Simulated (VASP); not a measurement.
# Cd26Te27 (a cell with a defect) in VASP: single point with PBE

Aim: the single point of Cd26Te27 (a cell with a defect) with PBE.

Program: VASP 6.6.1. These are calculated values, not measurements. Logs are shortened: lines on timing, memory, paths and dates and some standing lists are left out, and cuts for length are marked.

### 1 The cell of the first run

The cell holds a defect, 53 atoms: a = 13.598 Å, b = 13.598 Å, c = 13.598 Å, α = 60.00°, β = 60.00°, γ = 60.00°.

### 2 Single point, PBE (atoms taken out, then relaxed in part)

File INCAR:

```
PREC     = Accurate       # precision mode
ENCUT    = 520            # plane-wave cutoff, eV
EDIFF    = 1E-6           # SCF threshold, eV
ISMEAR   = -1             # smearing method
SIGMA    = 0.01           # smearing width, eV
LREAL    = Auto         
LASPH    = T              # aspherical terms in the spheres
NELM     = 60             # most SCF steps
ALGO     = Normal         # electronic algorithm
ISIF     = 2              # what is computed and relaxed
LWAVE    = F              # write WAVECAR
LCHARG   = F              # write CHGCAR
GGA      = PE             # functional
NELECT   = 476.0        
NBANDS   = 269            # bands
LUSENCCL = F
```

File KPOINTS:

```
Automatic mesh
0
Gamma
  2 2 2
```

File POSCAR:

```
Cd26Te27
1.0
    0.0000000000      9.6150000000      9.6150000000
    9.6150000000      0.0000000000      9.6150000000
    9.6150000000      9.6150000000      0.0000000000
Cd Te
26 27
Direct
    0.0064837408      0.0064837408      0.3159369954
    0.0064837408      0.0064837408      0.6710955230
    0.0064837408      0.3159369954      0.0064837408
    0.0026783413      0.3324405529      0.3324405529
    0.0064837408      0.3159369954      0.6710955230
    0.0064837408      0.6710955230      0.0064837408
    0.0064837408      0.6710955230      0.3159369954
    0.0019483733      0.6660172089      0.6660172089
    0.3159369954      0.0064837408      0.0064837408
    0.3324405529      0.0026783413      0.3324405529
    0.3159369954      0.0064837408      0.6710955230
    0.3324405529      0.3324405529      0.0026783413
    0.3324405529      0.3324405529      0.3324405529
    0.3313819040      0.3313819040      0.6686180960
    0.3159369954      0.6710955230      0.0064837408
    0.3313819040      0.6686180960      0.3313819040
    0.3313819040      0.6686180960      0.6686180960
    0.6710955230      0.0064837408      0.0064837408
    0.6710955230      0.0064837408      0.3159369954
    0.6660172089      0.0019483733      0.6660172089
    0.6710955230      0.3159369954      0.0064837408
    0.6686180960      0.3313819040      0.3313819040
    0.6686180960      0.3313819040      0.6686180960
    0.6660172089      0.6660172089      0.0019483733
    0.6686180960      0.6686180960      0.3313819040
    0.6660172089      0.6660172089      0.6660172089
    0.0703979823      0.0703979823      0.0703979823
    0.0814071837      0.0814071837      0.4185928163
    0.0703979823      0.0703979823      0.7888060532
    0.0814071837      0.4185928163      0.0814071837
    0.0814071837      0.4185928163      0.4185928163
    0.0806616905      0.4151427851      0.7520977622
    0.0703979823      0.7888060532      0.0703979823
    0.0806616905      0.7520977622      0.4151427851
    0.0806616905      0.7520977622      0.7520977622
    0.4185928163      0.0814071837      0.0814071837
    0.4185928163      0.0814071837      0.4185928163
    0.4151427851      0.0806616905      0.7520977622
    0.4185928163      0.4185928163      0.0814071837
    0.4166338686      0.4166338686      0.4166338686
    0.4166338686      0.4166338686      0.7500983942
    0.4151427851      0.7520977622      0.0806616905
    0.4166338686      0.7500983942      0.4166338686
    0.4151427851      0.7520977622      0.7520977622
    0.7888060532      0.0703979823      0.0703979823
    0.7520977622      0.0806616905      0.4151427851
    0.7520977622      0.0806616905      0.7520977622
    0.7520977622      0.4151427851      0.0806616905
    0.7500983942      0.4166338686      0.4166338686
    0.7520977622      0.4151427851      0.7520977622
    0.7520977622      0.7520977622      0.0806616905
    0.7520977622      0.7520977622      0.4151427851
    0.7500000000      0.7500000000      0.7500000000
```

Potentials or basis: VASP PAW PBE potentials, release 64 (Cd, Te).

The run is started by

```console
> cat potpaw_PBE.64/Cd/POTCAR potpaw_PBE.64/Te/POTCAR > POTCAR
> mpirun -np 1 vasp_std > vasp.out
```

OUTCAR:

```text
PREC = Accurate
   ENCUT = 520
   EDIFF = 1E-6
   ISMEAR = -1
   LREAL = Auto
   LASPH = T
   NELM = 60
   ISIF = 2
   GGA = PE
   NELECT = 476.0

 ion  position               nearest neighbor table
   1  0.006  0.006  0.316-  27 2.76  28 2.81  34 2.83  46 2.83
   2  0.006  0.006  0.671-  29 2.76  28 2.81  35 2.83  47 2.83
   3  0.006  0.316  0.006-  27 2.76  30 2.81  32 2.83  48 2.83
   4  0.003  0.332  0.332-  31 2.79  30 2.79  28 2.79  49 2.80
   5  0.006  0.316  0.671-  29 2.76  31 2.81  50 2.83  32 2.83
   6  0.006  0.671  0.006-  33 2.76  30 2.81  35 2.83  51 2.83
[... 30 lines left out ...]
  37  0.419  0.081  0.419-  10 2.79  13 2.79  11 2.81  19 2.81
  38  0.415  0.081  0.752-  14 2.78  20 2.79   9 2.83  11 2.83
  39  0.419  0.419  0.081-  12 2.79  13 2.79  15 2.81  21 2.81
  40  0.417  0.417  0.417-  14 2.80  16 2.80  22 2.80  13 2.80
  41  0.417  0.417  0.750-  17 2.80  23 2.80  14 2.80  12 2.80
  42  0.415  0.752  0.081-  16 2.78  24 2.79   9 2.83  15 2.83
  43  0.417  0.750  0.417-  17 2.80  25 2.80  16 2.80  10 2.80
  44  0.415  0.752  0.752-  17 2.78  26 2.79  11 2.83  15 2.83
  45  0.789  0.070  0.070-  19 2.76  21 2.76  18 2.76
  46  0.752  0.081  0.415-  22 2.78  20 2.79   1 2.83  19 2.83
  47  0.752  0.081  0.752-  23 2.78  20 2.79   2 2.83  18 2.83
  48  0.752  0.415  0.081-  22 2.78  24 2.79   3 2.83  21 2.83
  49  0.750  0.417  0.417-  23 2.80  25 2.80  22 2.80   4 2.80
  50  0.752  0.415  0.752-  23 2.78  26 2.79   5 2.83  21 2.83
  51  0.752  0.752  0.081-  25 2.78  24 2.79   6 2.83  18 2.83
  52  0.752  0.752  0.415-  25 2.78  26 2.79   7 2.83  19 2.83
  53  0.750  0.750  0.750-  26 2.80  20 2.80  24 2.80   8 2.80

  LATTYP: Found a face centered cubic cell.
 ALAT       =    19.2300000000

  Lattice vectors:

 A1 = (   0.0000000000,   9.6150000000,   9.6150000000)
 A2 = (   9.6150000000,   0.0000000000,   9.6150000000)
 A3 = (   9.6150000000,   9.6150000000,   0.0000000000)

Analysis of symmetry for initial positions (statically):
=====================================================================
 Subroutine PRICEL returns:
 Original cell was already a primitive cell.

 Routine SETGRP: Setting up the symmetry group for a
 face centered cubic supercell.

 Subroutine GETGRP returns: Found 24 space group operations
 (whereof 24 operations were pure point group operations)
 out of a pool of 48 trial point group operations.

The static configuration has the point symmetry T_d .

Analysis of symmetry for dynamics (positions and initial velocities):
=====================================================================
 Subroutine PRICEL returns:
 Original cell was already a primitive cell.

 Routine SETGRP: Setting up the symmetry group for a
 face centered cubic supercell.

 Subroutine GETGRP returns: Found 24 space group operations
 (whereof 24 operations were pure point group operations)
 out of a pool of 48 trial point group operations.

The dynamic configuration has the point symmetry T_d .

 Subroutine INISYM returns: Found 24 space group operations
 (whereof 24 operations are pure point group operations),
 and found     1 'primitive' translations

----------------------------------------------------------------------------------------

                                     Primitive cell

  volume of cell :    1777.7794

  direct lattice vectors                    reciprocal lattice vectors
     0.000000000  9.615000000  9.615000000    -0.052002080  0.052002080  0.052002080
     9.615000000  0.000000000  9.615000000     0.052002080 -0.052002080  0.052002080
     9.615000000  9.615000000  0.000000000     0.052002080  0.052002080 -0.052002080

  length of vectors
    13.597663402 13.597663402 13.597663402     0.090070245  0.090070245  0.090070245

  position of ions in fractional coordinates (direct lattice)
     0.006483741  0.006483741  0.315936995
     0.006483741  0.006483741  0.671095523
     0.006483741  0.315936995  0.006483741
     0.002678341  0.332440553  0.332440553
     0.006483741  0.315936995  0.671095523
     0.006483741  0.671095523  0.006483741
[... 45 lines left out ...]
     0.752097762  0.752097762  0.415142785
     0.750000000  0.750000000  0.750000000

  ion indices of the primitive-cell ions
   primitive index   ion index
                 1           1
                 2           2
                 3           3
                 4           4
                 5           5
                 6           6
[... 45 lines left out ...]
                52          52
                53          53

----------------------------------------------------------------------------------------

 KPOINTS: Automatic mesh

Automatic generation of k-mesh.
 Grid dimensions read from file:
 generate k-points for:    2    2    2

 Generating k-lattice:

  Cartesian coordinates                     Fractional coordinates (reciprocal lattice)
    -0.026001040  0.026001040  0.026001040     0.500000000  0.000000000  0.000000000
     0.026001040 -0.026001040  0.026001040     0.000000000  0.500000000  0.000000000
     0.026001040  0.026001040 -0.026001040     0.000000000  0.000000000  0.500000000

  Length of vectors
     0.045035122  0.045035122  0.045035122

  Shift w.r.t. Gamma in fractional coordinates (k-lattice)
     0.000000000  0.000000000  0.000000000

 Subroutine IBZKPT returns following result:
 ===========================================

 Found      3 irreducible k-points:

 Following reciprocal coordinates:
            Coordinates               Weight
  0.000000  0.000000  0.000000      1.000000
  0.500000  0.000000  0.000000      4.000000
  0.500000  0.500000  0.000000      3.000000
   k-points           NKPTS =      3   k-points in BZ     NKDIM =      3   number of bands    NBANDS=    269
   number of dos      NEDOS =    301   number of ions     NIONS =     53
   total plane-waves  NPLWV = ******
   dimension x,y,z NGX =   108 NGY =  108 NGZ =  108
   dimension x,y,z NGXF=   216 NGYF=  216 NGZF=  216
   ions per type =              26  27
   NGX,Y,Z   is equivalent  to a cutoff of  13.20, 13.20, 13.20 a.u.
   NGXF,Y,Z  is equivalent  to a cutoff of  26.41, 26.41, 26.41 a.u.
 SYSTEM =  unknown system
   PREC   = accura    normal or accurate (medium, high low for compatibility)
   ISTART =      0    job   : 0-new  1-cont  2-samecut
   ICHARG =      2    charge: 1-file 2-atom 10-const
   ISPIN  =      1    spin polarized calculation?
   LNONCOLLINEAR =      F non collinear calculations
   LSORBIT =      F    spin-orbit coupling
   LASPH  =      T    aspherical Exc in radial PAW
   ENCUT  =  520.0 eV  38.22 Ry    6.18 a.u.  25.28 25.28 25.28*2*pi/ulx,y,z
   NELM   =     60;   NELMIN=  2; NELMDL= -5     # of ELM steps
   EDIFF  = 0.1E-05   stopping-criterion for ELM
   LREAL  =      T    real-space projection
   EDIFFG = 0.1E-04   stopping-criterion for IOM
   NSW    =      0    number of steps for IOM
   IBRION =     -1    ionic relax: 0-MD 1-quasi-New 2-CG
   NFREE  =      0    steps in history (QN), initial steepest desc. (CG)
   ISIF   =      2    stress and relaxation
   ISYM   =      2    0-nonsym 1-usesym 2-fastsym
   POTIM  = 0.5000    time-step for ionic-motion
   TEBEG  =    0.0;   TEEND  =   0.0 temperature during run
   PSTRESS=    0.0 pullay stress
   NELECT =     476.0000    total number of electrons
   NUPDOWN=      -1.0000    fix difference up-down
   EMIN   =  10.00;   EMAX   =-10.00  energy-range for DOS
   EFERMI =   0.00;   METHOD = LEGACY
   ISMEAR =    -1;   SIGMA  =   0.01  broadening in eV -4-tet -1-fermi 0-gaus
   EFERMI_NEDOS =   21; number of points for ismear=-14 and -15
   IALGO  =     38    algorithm
   IMIX   =      4    mixing-type and parameters
     AMIX     =   0.40;   BMIX     =  1.00
     AMIX_MAG =   1.60;   BMIX_MAG =  1.00
  volume/ion in A,a.u.               =      33.54       226.36
  Fermi-wavevector in a.u.,A,eV,Ry     =   1.055159  1.993961 15.148186  1.113360
  Thomas-Fermi vector in A             =   2.190347
   LORBIT       =      0    0 simple, 1 ext, 2 COOP (PROOUT), +10 PAW based schemes
   GGA     = PE    functional components
   LHFCALC =     F    Hartree Fock is set to
   AEXX    =    0.0000 exact exchange contribution
   IVDW    =     0    specifies the selected vdW correction
   LEPSILON=     F    determine dielectric tensor
   LRPA    =     F    only Hartree local field effects (RPA)
 non-spin polarized calculation
  energy-cutoff  :      520.00
  volume of cell :     1777.78
 maximum number of plane-waves:     47960
 NGX is ok and might be reduce to   108

 number of electron     476.0000039 magnetization

 Free energy of the ion-electron system (eV)
  ---------------------------------------------------
  ext. energy  EPLUGINS =         0.00000000
  ---------------------------------------------------
  free energy    TOTEN  =      -120.19056513 eV

  energy without entropy =     -120.19056513  energy(sigma->0) =     -120.19056513

 E-fermi :   2.9024     XC(G=0):  -8.7038

 val. band max:        2.6277879449   @ k =   0.0000   0.0000   0.0000
 cond. band min:       3.4848268865   @ k =   0.0000   0.0000   0.0000
 fundamental gap:      0.8570389416
 Fermi energy:         2.9023723780

 k-point     1 :       0.0000    0.0000    0.0000
  band No.  band energies     occupation
      1      -8.7291      2.00000
      2      -8.4436      2.00000
      3      -8.4417      2.00000
      4      -8.4417      2.00000
      5      -8.4417      2.00000
      6      -8.4155      2.00000
[... 748 lines left out ...]
    249       5.3809      0.00000
    250       5.3809      0.00000
 [bands above 250 left out]

------------------------ aborting loop because EDIFF is reached ----------------------------------------

  FORCE on cell =-STRESS in cart. coord.  units (eV):
  Direction    XX          YY          ZZ          XY          YZ          ZX
  --------------------------------------------------------------------------------------
  -------------------------------------------------------------------------------------
  Total       52.4345406     52.4345406     52.4345406      0.0000000      0.0000000      0.0000000
  in kB       47.2552634     47.2552634     47.2552634      0.0000000      0.0000000      0.0000000
  external PRESSURE =      47.2552634 kB  Pullay stress =       0.0000000 kB

 VOLUME and BASIS-vectors are now :
 -----------------------------------------------------------------------------
  energy-cutoff  :      520.00
  volume of cell :     1777.78
      direct lattice vectors                 reciprocal lattice vectors
     0.000000000  9.615000000  9.615000000    -0.052002080  0.052002080  0.052002080
     9.615000000  0.000000000  9.615000000     0.052002080 -0.052002080  0.052002080
     9.615000000  9.615000000  0.000000000     0.052002080  0.052002080 -0.052002080

 POSITION                                       TOTAL-FORCE (eV/Angst)
 -----------------------------------------------------------------------------------
      3.10008      3.10008      0.12468        -0.001293     -0.001293     -0.012244
      6.51492      6.51492      0.12468         0.001293      0.001293     -0.012244
      3.10008      0.12468      3.10008        -0.001293     -0.012244     -0.001293
      6.39283      3.22217      3.22217         0.001520     -0.001520     -0.001520
      9.49032      6.51492      3.10008         0.012244      0.001293     -0.001293
      6.51492      0.12468      6.51492         0.001293     -0.012244      0.001293
[... 45 lines left out ...]
     11.22302     11.22302     14.46284         0.001931      0.001931      0.019323
     14.42250     14.42250     14.42250        -0.000000      0.000000      0.000000
 -----------------------------------------------------------------------------------
    total drift:                               -0.000007     -0.000007     -0.000007

  FREE ENERGIE OF THE ION-ELECTRON SYSTEM (eV)
  ---------------------------------------------------
  free  energy   TOTEN  =      -120.1905651290 eV

  energy  without entropy=     -120.1905651290  energy(sigma->0) =     -120.19056513
```

Wall time 2.3 min (1 × NVIDIA H100 80GB with 1 thread of Intel Xeon 8481C, shared host); peak memory 2.7 GiB.

Results:

```
Free energy   : -120.1906 eV
Largest force : 0.020 eV/Å
```

Forces on the atoms (eV/Å):
```
Cd  -0.001 -0.001 -0.012
Cd   0.001  0.001 -0.012
Cd  -0.001 -0.012 -0.001
Cd   0.002 -0.002 -0.002
Cd   0.012  0.001 -0.001
Cd   0.001 -0.012  0.001
Cd   0.012 -0.001  0.001
Cd   0.001 -0.001 -0.001
Cd  -0.012 -0.001 -0.001
Cd  -0.002  0.002 -0.002
Cd   0.001  0.012 -0.001
Cd  -0.002 -0.002  0.002
Cd   0.002  0.002  0.002
Cd   0.000  0.000 -0.002
Cd   0.001 -0.001  0.012
Cd   0.000 -0.002  0.000
Cd   0.002  0.000  0.000
Cd  -0.012  0.001  0.001
Cd  -0.001  0.012  0.001
Cd  -0.001  0.001 -0.001
Cd  -0.001  0.001  0.012
Cd  -0.002  0.000  0.000
Cd   0.000  0.002  0.000
Cd  -0.001 -0.001  0.001
Cd   0.000  0.000  0.002
Cd   0.001  0.001  0.001
Te   0.003  0.003  0.003
Te   0.000  0.000 -0.015
Te  -0.003 -0.003  0.003
Te   0.000 -0.015  0.000
Te   0.015  0.000  0.000
Te   0.002 -0.002 -0.019
Te  -0.003  0.003 -0.003
Te   0.002 -0.019 -0.002
Te   0.019 -0.002 -0.002
Te  -0.015  0.000  0.000
Te   0.000  0.015  0.000
Te  -0.002  0.002 -0.019
Te   0.000  0.000  0.015
Te  -0.004 -0.004 -0.004
Te   0.004  0.004 -0.004
Te  -0.002 -0.019  0.002
Te   0.004 -0.004  0.004
Te   0.019  0.002  0.002
Te   0.003 -0.003 -0.003
Te  -0.019  0.002 -0.002
Te  -0.002  0.019 -0.002
Te  -0.019 -0.002  0.002
Te  -0.004  0.004  0.004
Te   0.002  0.019  0.002
Te  -0.002 -0.002  0.019
Te   0.002  0.002  0.019
Te   0.000  0.000  0.000
```

Caveat: the cell carries a net charge on a neutralising background, which shifts energy and pressure; the cell differs from its parent crystal (atoms taken out, then relaxed in part); the cell is charged against a uniform background, so pressure and absolute levels hang on convention; spin-orbit coupling is left out, which moves the levels of the heavy elements.
